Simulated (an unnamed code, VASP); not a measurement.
# Two plane-wave programs on Cu2O

```xyz
6
Lattice="4.1652 0.0000 0.0000 0.0000 4.1652 0.0000 0.0000 0.0000 4.1652" Properties=species:S:1:pos:R:3 pbc="T T T"
Cu    1.0413    1.0413    1.0413
Cu    1.0413    3.1239    3.1239
Cu    3.1239    3.1239    1.0413
Cu    3.1239    1.0413    3.1239
O     0.0000    0.0000    0.0000
O     2.0826    2.0826    2.0826
```

Alike in both runs: task single point; functional PBE; k mesh 8 × 8 × 8; occupations gaussian, width 0.02 eV; no spin polarisation.

|  | VASP | unnamed code |
| --- | --- | --- |
| version | VASP 6.6.1 | unnamed code |
| potentials or method | VASP PAW PBE potentials, release 64 (Cu, O) | scalar-relativistic, plane waves, PAW |
| plane-wave cutoff (eV) | 600 | 420 |
| valence electrons in the cell | 56 | 88 |

```csv
,VASP,unnamed code,unnamed code less VASP
gap on the k mesh at the Fermi level (eV),0.70,0.70,-0.006
least direct gap on the mesh (eV),0.70,0.70,-0.006
pressure (GPa),14.2,13.2,-1.05
```

VASP's potentials hold 56 valence electrons a cell and the unnamed code's 88, so a difference there can come from the potentials and not from the codes.

Time and hardware:

|  | VASP | unnamed code |
| --- | --- | --- |
| wall time | not given | 8.1 s |
| run on | 1 core | 1 thread |
| processor | Intel Xeon 8259CL | Arm Neoverse V1 |
| launch command | `mpirun -np 1 vasp_std > vasp.out` | `dft run input.yaml --threads 1 --pin off --max-ram 2560MiB --backend cpu --events-out ev --progress --plain --runs-dir out` |

Each run was timed once on a shared host, so it is rough. A time includes anything else that the run computed. The unnamed code was a development build.
